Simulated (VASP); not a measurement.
A run of VASP 6.6.1 is set up as follows.

File INCAR:

```
ALGO     = Fast           # electronic algorithm
DIPOL    = 0.5 0.5 0.354
EDIFF    = 1E-6           # SCF threshold, eV
EDIFFG   = -0.025         # ionic threshold
ENCUT    = 520            # plane-wave cutoff, eV
GGA      = PE             # functional
IBRION   = 2              # ionic algorithm
IDIPOL   = 3            
ISIF     = 2              # what is computed and relaxed
ISMEAR   = 0              # smearing method
LASPH    = True           # aspherical terms in the spheres
LCHARG   = False          # write CHGCAR
LDIPOL   = True         
LREAL    = False          # projectors in reciprocal space
LWAVE    = False          # write WAVECAR
NELM     = 60             # most SCF steps
NSW      = 36             # ionic steps
PREC     = Accurate       # precision mode
SIGMA    = 0.1            # smearing width, eV
```

File KPOINTS:

```
k-points
0
Gamma
  8 8 1
```

File POSCAR:

```
Ti4S
1.0
    3.2553359259      0.0000000000      0.0000000000
    0.0000000000      3.2553359259      0.0000000000
    0.0000000000      0.0000000000     20.1793674375
Ti S
4 1
Selective dynamics
Direct
    0.5000000000      0.5000000000      0.1982222690  F F F
    0.0000000000      0.0000000000      0.2788822782  F F F
    0.5000000000      0.5000000000      0.3551865247  F F F
    0.0000000000      0.0000000000      0.4301109767  F F F
    0.0000000000      0.5000000000      0.5093998843  F F T
```

Potentials or basis: VASP PAW PBE potentials, release 64 (Ti_sv, S).

Command:

```sh
$ cat potpaw_PBE.64/Ti_sv/POTCAR potpaw_PBE.64/S/POTCAR > POTCAR
$ mpirun -np 1 vasp_std > vasp.out
```

(1) Estimate the band gap on the k mesh.

(2) Predict the energy gained by relaxing.

Results:

(1) zero (bands 27 and 28 overlap by 0.58 eV).

(2) 2.6 meV/atom.

The PBE relaxation behind this (5 atoms in its input) took 23 min (wall time) on one MPI rank of virtual AMD Turin. The host was shared, so the time is rough.
